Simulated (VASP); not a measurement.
# KBr (I4/mmm) in VASP: single point with HSE06

Aim: the single point of KBr with HSE06.

Program: VASP 6.6.1. These are calculated values, not measurements. Logs are shortened: lines on timing, memory, paths and dates and some standing lists are left out, and cuts for length are marked.

### 1 The cell of the first run

It takes space group I4/mmm (No. 139, tetragonal). The conventional cell has a = 4.857 Å, b = 4.857 Å, c = 6.548 Å, α = 90.00°, β = 90.00°, γ = 90.00°. Within 4.3 Å of K (site symmetry 4/mmm) lie 6 Br at 3.27 to 3.43 Å. Br (site symmetry 4/mmm) has 6 K at 3.27 to 3.43 Å within 4.3 Å.

### 2 Single point, HSE06 (epitaxial xy strain +4.0%)

POSCAR reads:

```
KBr
1.0
    0.0000000000      3.4343377188      3.2741773672
    3.4343377188      0.0000000000      3.2741773672
    3.4343377188      3.4343377188      0.0000000000
K Br
1 1
Direct
    0.0000000000      0.0000000000      0.0000000000
    0.5000000000      0.5000000000      0.5000000000
```

INCAR.step1 reads:

```
SYSTEM = KBr
ALGO = Normal
EDIFF = 1E-5
ENCUT = 520
GGA = PE
ISIF = 2
ISMEAR = 0
LASPH = .True.
LCHARG = .False.
LREAL = .False.
LWAVE = .True.
NBANDS = 15
NELM = 100
PREC = Accurate
SIGMA = 0.01
```

INCAR.step2 reads:

```
SYSTEM = KBr
ALGO = Normal
EDIFF = 1E-6
ENCUT = 520
GGA = PE
HFSCREEN = 0.2079
ISIF = 2
ISMEAR = 0
ISTART = 1
LASPH = .True.
LCHARG = .False.
LHFCALC = .True.
LREAL = .False.
LWAVE = .False.
NBANDS = 15
NELM = 100
PREC = Accurate
PRECFOCK = Normal
SIGMA = 0.01
```

KPOINTS reads:

```
k-points
0
Gamma
  4 4 4
  0 0 0
```

Potentials or basis: VASP PAW PBE potentials, release 64 (K_sv, Br).

Started as:

```bash
> cat potpaw_PBE.64/K_sv/POTCAR potpaw_PBE.64/Br/POTCAR > POTCAR
> cp INCAR.step1 INCAR
> mpirun -np 1 vasp_std > vasp.out
> cp INCAR.step2 INCAR
> mpirun -np 1 vasp_std > vasp.out
```

OUTCAR:

```text
SYSTEM = KBr
   EDIFF = 1E-6
   ENCUT = 520
   GGA = PE
   HFSCREEN = 0.2079
   ISIF = 2
   ISMEAR = 0
   ISTART = 1
   LASPH = .True.
   LHFCALC = .True.
   LREAL = .False.
   NELM = 100
   PREC = Accurate
   PRECFOCK = Normal

 ion  position               nearest neighbor table
   1  0.000  0.000  0.000-   2 3.27   2 3.27
   2  0.500  0.500  0.500-   1 3.27   1 3.27

  LATTYP: Found a body centered tetragonal cell.
 ALAT       =     4.8568869797
 C/A-ratio  =     1.3482617079

  Lattice vectors:

 A1 = (   0.0000000000,  -3.4343377188,  -3.2741773672)
 A2 = (   0.0000000000,   3.4343377188,  -3.2741773672)
 A3 = (   3.4343377188,   0.0000000000,   3.2741773672)

Analysis of symmetry for initial positions (statically):
=====================================================================
 Subroutine PRICEL returns:
 Original cell was already a primitive cell.

 Routine SETGRP: Setting up the symmetry group for a
 body centered tetragonal supercell.

 Subroutine GETGRP returns: Found 16 space group operations
 (whereof 16 operations were pure point group operations)
 out of a pool of 16 trial point group operations.

The static configuration has the point symmetry D_4h.

Analysis of symmetry for dynamics (positions and initial velocities):
=====================================================================
 Subroutine PRICEL returns:
 Original cell was already a primitive cell.

 Routine SETGRP: Setting up the symmetry group for a
 body centered tetragonal supercell.

 Subroutine GETGRP returns: Found 16 space group operations
 (whereof 16 operations were pure point group operations)
 out of a pool of 16 trial point group operations.

The dynamic configuration has the point symmetry D_4h.

 Subroutine INISYM returns: Found 16 space group operations
 (whereof 16 operations are pure point group operations),
 and found     1 'primitive' translations

----------------------------------------------------------------------------------------

                                     Primitive cell

  volume of cell :      77.2357

  direct lattice vectors                    reciprocal lattice vectors
     0.000000000  3.434337719  3.274177367    -0.145588478  0.145588478  0.152710114
     3.434337719  0.000000000  3.274177367     0.145588478 -0.145588478  0.152710114
     3.434337719  3.434337719  0.000000000     0.145588478  0.145588478 -0.152710114

  length of vectors
     4.744988198  4.744988198  4.856886980     0.256344278  0.256344278  0.256344278

  position of ions in fractional coordinates (direct lattice)
     0.000000000  0.000000000  0.000000000
     0.500000000  0.500000000  0.500000000

  ion indices of the primitive-cell ions
   primitive index   ion index
                 1           1
                 2           2

----------------------------------------------------------------------------------------

 KPOINTS: k-points

Automatic generation of k-mesh.
 Grid dimensions read from file:
 generate k-points for:    4    4    4

 Generating k-lattice:

  Cartesian coordinates                     Fractional coordinates (reciprocal lattice)
    -0.036397119  0.036397119  0.038177529     0.250000000 -0.000000000  0.000000000
     0.036397119 -0.036397119  0.038177529    -0.000000000  0.250000000  0.000000000
     0.036397119  0.036397119 -0.038177529     0.000000000  0.000000000  0.250000000

  Length of vectors
     0.064086069  0.064086069  0.064086069

  Shift w.r.t. Gamma in fractional coordinates (k-lattice)
     0.000000000  0.000000000  0.000000000

 Subroutine IBZKPT returns following result:
 ===========================================

 Found     13 irreducible k-points:

 Following reciprocal coordinates:
            Coordinates               Weight
  0.000000  0.000000  0.000000      1.000000
  0.250000  0.000000  0.000000      8.000000
  0.500000  0.000000  0.000000      4.000000
  0.250000  0.250000  0.000000      2.000000
  0.500000  0.250000  0.000000      8.000000
 -0.250000  0.250000  0.000000      4.000000
  0.500000  0.500000  0.000000      1.000000
  0.250000  0.000000  0.250000      4.000000
  0.500000  0.000000  0.250000     16.000000
 -0.250000  0.000000  0.250000      8.000000
 -0.250000  0.500000  0.250000      4.000000
  0.500000  0.000000  0.500000      2.000000
 -0.250000  0.250000  0.500000      2.000000
   k-points           NKPTS =     13   k-points in BZ     NKDIM =     64   number of bands    NBANDS=     15
   number of dos      NEDOS =    301   number of ions     NIONS =      2
   total plane-waves  NPLWV =  46656
   dimension x,y,z NGX =    36 NGY =   36 NGZ =   36
   dimension x,y,z NGXF=    72 NGYF=   72 NGZF=   72
   ions per type =               1   1
   NGX,Y,Z   is equivalent  to a cutoff of  12.61, 12.61, 12.32 a.u.
   NGXF,Y,Z  is equivalent  to a cutoff of  25.23, 25.23, 24.64 a.u.
 SYSTEM =  KBr
   PREC   = accura    normal or accurate (medium, high low for compatibility)
   ISTART =      1    job   : 0-new  1-cont  2-samecut
   ICHARG =      0    charge: 1-file 2-atom 10-const
   ISPIN  =      1    spin polarized calculation?
   LNONCOLLINEAR =      F non collinear calculations
   LSORBIT =      F    spin-orbit coupling
   LASPH  =      T    aspherical Exc in radial PAW
   ENCUT  =  520.0 eV  38.22 Ry    6.18 a.u.   8.82  8.82  9.03*2*pi/ulx,y,z
   NELM   =    100;   NELMIN=  2; NELMDL=  0     # of ELM steps
   EDIFF  = 0.1E-05   stopping-criterion for ELM
   LREAL  =      F    real-space projection
   EDIFFG = 0.1E-04   stopping-criterion for IOM
   NSW    =      0    number of steps for IOM
   IBRION =     -1    ionic relax: 0-MD 1-quasi-New 2-CG
   NFREE  =      0    steps in history (QN), initial steepest desc. (CG)
   ISIF   =      2    stress and relaxation
   ISYM   =      3    0-nonsym 1-usesym 2-fastsym
   POTIM  = 0.5000    time-step for ionic-motion
   TEBEG  =    0.0;   TEEND  =   0.0 temperature during run
   PSTRESS=    0.0 pullay stress
   NELECT =      16.0000    total number of electrons
   NUPDOWN=      -1.0000    fix difference up-down
   EMIN   =  10.00;   EMAX   =-10.00  energy-range for DOS
   EFERMI =   0.00;   METHOD = LEGACY
   ISMEAR =     0;   SIGMA  =   0.01  broadening in eV -4-tet -1-fermi 0-gaus
   EFERMI_NEDOS =   21; number of points for ismear=-14 and -15
   IALGO  =     38    algorithm
   IMIX   =      1    mixing-type and parameters
     AMIX     =   0.40;   BMIX     =  1.00
     AMIX_MAG =   1.60;   BMIX_MAG =  1.00
  volume/ion in A,a.u.               =      38.62       260.61
  Fermi-wavevector in a.u.,A,eV,Ry     =   0.968669  1.830519 12.766615  0.938320
  Thomas-Fermi vector in A             =   2.098658
   LORBIT       =      0    0 simple, 1 ext, 2 COOP (PROOUT), +10 PAW based schemes
   GGA     = PE    functional components
   LHFCALC =     T    Hartree Fock is set to
   PRECFOCK=normal    Normal, Fast or Accurate (Low or Medium for compatibility)
   ENCUT4O =  -1.0   cutoff for four orbital integrals eV
   NKREDX  =     1    reduce k-point grid by
   NKREDY  =     1    reduce k-point grid by
   NKREDZ  =     1    reduce k-point grid by
   AEXX    =    0.2500 exact exchange contribution
   HFSCREEN=    0.2079 screening length (either q_TF or 0.3 A-1)
   HFSCREENC=   0.2079 screening length for correlation (either q_TF or 0.3 A-1)
   ENCUTFOCK=  -1.0 apply spherical cutoff to Coloumb kernel
   IVDW    =     0    specifies the selected vdW correction
   LEPSILON=     F    determine dielectric tensor
   LRPA    =     F    only Hartree local field effects (RPA)
 non-spin polarized calculation
 Gauss-broadening in eV      SIGMA  =   0.01
  energy-cutoff  :      520.00
  volume of cell :       77.24
 maximum number of plane-waves:      2104
  NGX = 28; NGY = 28; NGZ = 28

 number of electron      16.0000003 magnetization

 Free energy of the ion-electron system (eV)
  ---------------------------------------------------
  ext. energy  EPLUGINS =         0.00000000
  ---------------------------------------------------
  free energy    TOTEN  =        -7.15913997 eV

  energy without entropy =       -7.15913997  energy(sigma->0) =       -7.15913997

 E-fermi :  -2.7825     XC(G=0):  -5.9548

 val. band max:       -2.8738882412   @ k =   0.0000   0.0000   0.0000
 cond. band min:       2.5178084280   @ k =   0.0000   0.0000   0.0000
 fundamental gap:      5.3916966692
 Fermi energy:        -2.7825285435

 k-point     1 :       0.0000    0.0000    0.0000
  band No.  band energies     occupation
      1     -33.0016      2.00000
      2     -16.1154      2.00000
      3     -15.1213      2.00000
      4     -15.1213      2.00000
      5     -15.1212      2.00000
      6      -2.8794      2.00000
      7      -2.8794      2.00000
      8      -2.8739      2.00000
      9       2.5178      0.00000
     10       5.9662      0.00000
     11       5.9662      0.00000
     12       6.2467      0.00000
     13       6.8417      0.00000
     14       7.0954      0.00000
     15       9.6657      0.00000

 k-point     2 :       0.2500    0.0000    0.0000
  band No.  band energies     occupation
      1     -32.9996      2.00000
      2     -16.2043      2.00000
      3     -15.1248      2.00000
      4     -15.1213      2.00000
      5     -14.9949      2.00000
      6      -3.4847      2.00000
      7      -3.0283      2.00000
      8      -3.0259      2.00000
      9       3.7220      0.00000
     10       5.8092      0.00000
     11       6.6728      0.00000
     12       6.8303      0.00000
     13       7.5350      0.00000
     14       7.8328      0.00000
     15      10.4634      0.00000
[... 167 lines left out ...]
      3     -15.1888      2.00000
      4     -15.1511      2.00000
      5     -15.1422      2.00000
      6      -3.6761      2.00000
      7      -3.1558      2.00000
      8      -3.1162      2.00000
      9       4.2778      0.00000
     10       5.3142      0.00000
     11       7.3867      0.00000
     12       7.9251      0.00000
     13       8.1594      0.00000
     14       9.2815      0.00000
     15       9.5404      0.00000

 k-point    13 :      -0.2500    0.2500    0.5000
  band No.  band energies     occupation
      1     -32.9967      2.00000
      2     -16.1551      2.00000
      3     -15.1652      2.00000
      4     -15.1652      2.00000
      5     -14.9785      2.00000
      6      -3.4323      2.00000
      7      -3.4323      2.00000
      8      -3.4302      2.00000
      9       5.7617      0.00000
     10       5.7617      0.00000
     11       6.3697      0.00000
     12       7.2377      0.00000
     13       9.2355      0.00000
     14       9.3300      0.00000
     15       9.9094      0.00000

------------------------ aborting loop because EDIFF is reached ----------------------------------------

  FORCE on cell =-STRESS in cart. coord.  units (eV):
  Direction    XX          YY          ZZ          XY          YZ          ZX
  --------------------------------------------------------------------------------------
  -------------------------------------------------------------------------------------
  Total       -0.3973633     -0.3973633      0.1635293      0.0000000     -0.0000000      0.0000000
  in kB       -8.2429010     -8.2429010      3.3922502      0.0000000     -0.0000000      0.0000000
  external PRESSURE =      -4.3645173 kB  Pullay stress =       0.0000000 kB

 VOLUME and BASIS-vectors are now :
 -----------------------------------------------------------------------------
  energy-cutoff  :      520.00
  volume of cell :       77.24
      direct lattice vectors                 reciprocal lattice vectors
     0.000000000  3.434337719  3.274177367    -0.145588478  0.145588478  0.152710114
     3.434337719  0.000000000  3.274177367     0.145588478 -0.145588478  0.152710114
     3.434337719  3.434337719  0.000000000     0.145588478  0.145588478 -0.152710114

 POSITION                                       TOTAL-FORCE (eV/Angst)
 -----------------------------------------------------------------------------------
      0.00000      0.00000      0.00000         0.000000      0.000000     -0.000000
      3.43434      3.43434      3.27418         0.000000      0.000000      0.000000
 -----------------------------------------------------------------------------------
    total drift:                                0.000000     -0.000000     -0.000000

  FREE ENERGIE OF THE ION-ELECTRON SYSTEM (eV)
  ---------------------------------------------------
  free  energy   TOTEN  =        -7.1591399707 eV

  energy  without entropy=       -7.1591399707  energy(sigma->0) =       -7.15913997
```

Run time: 9.9 min. Hardware: 1 thread of Intel Xeon Platinum 8488C (Sapphire Rapids), shared host; peak memory 0.32 GiB.

What came out:

```
Free energy            : -7.1591 eV
Pressure               : -0.4 GPa
Band gap on the k mesh : 5.39 eV
```

Levels at points of the mesh, in eV from the valence-band top:
```
           k point  band 6  band 7  band 8  band 9  band 10  band 11
(0.00, 0.00, 0.00)   -0.01   -0.01    0.00    5.39     8.84     8.84
(0.50, 0.00, 0.00)   -1.09   -0.29   -0.29    7.57     9.27    10.93
(0.50, 0.50, 0.00)   -0.76   -0.32   -0.32    7.07     8.26    10.52
(0.50, 0.00, 0.50)   -0.80   -0.28   -0.24    7.15     8.19    10.26
```

Caveat: the cell differs from its parent crystal (epitaxial xy strain +4.0%); the PAW data sets were made with another functional, which shifts forces and pressure a little.
